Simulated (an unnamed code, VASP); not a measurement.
# One calculation of GaS, two programs

```
Ga S
1.0
     3.59456    0.00000    0.00000
    -1.79728    3.11298    0.00000
     0.00000    0.00000   16.12042
Ga S
4 4
Cartesian
  0.0000 2.0753 2.8076
  1.7973 1.0377 10.8678
  0.0000 2.0753 5.2526
  1.7973 1.0377 13.3128
  0.0000 2.0753 9.8010
  1.7973 1.0377 1.7408
  0.0000 2.0753 14.3796
  1.7973 1.0377 6.3194
```

Alike in both runs: functional r2SCAN; k mesh 12 × 12 × 2; occupations fermi-dirac, width 0.02 eV; no spin polarisation.

The unnamed code relaxed the structure, and its values are those at the end. VASP's run is a single point on that final structure, the one shown.

```csv
,VASP,unnamed code
version,VASP 6.6.1,unnamed code
potentials or method,"VASP PAW PBE potentials, release 64 (Ga_d, S)",PAW plane waves
plane-wave cutoff (eV),550,500
valence electrons in the cell,76,76
```

|  | VASP | unnamed code | unnamed code less VASP |
| --- | --- | --- | --- |
| gap on the k mesh at the Fermi level (eV) | 2.13 | 2.12 | -0.008 |
| pressure (GPa) | 0.0 | 0.0 | +0.03 |
| rms of the force components (eV/Å) | 0.007 | 0.002 | -0.0042 |

VASP's potentials were made for PBE, not for r2SCAN. With one functional, cell and mesh, what is left measures potentials, basis and numerics.

Run times:

- unnamed code: 104 s of wall time on 2 threads of an Arm Neoverse V1, started by `dft run input.yaml --threads 2 --pin off --max-ram 5632MiB --backend cpu --events-out ev --progress --plain --runs-dir out`.

Each run was timed once on a shared host, so it is rough. The unnamed code's time covers its whole relaxation, of 5 steps. The unnamed code was a development build. These times show the scale of the cost.
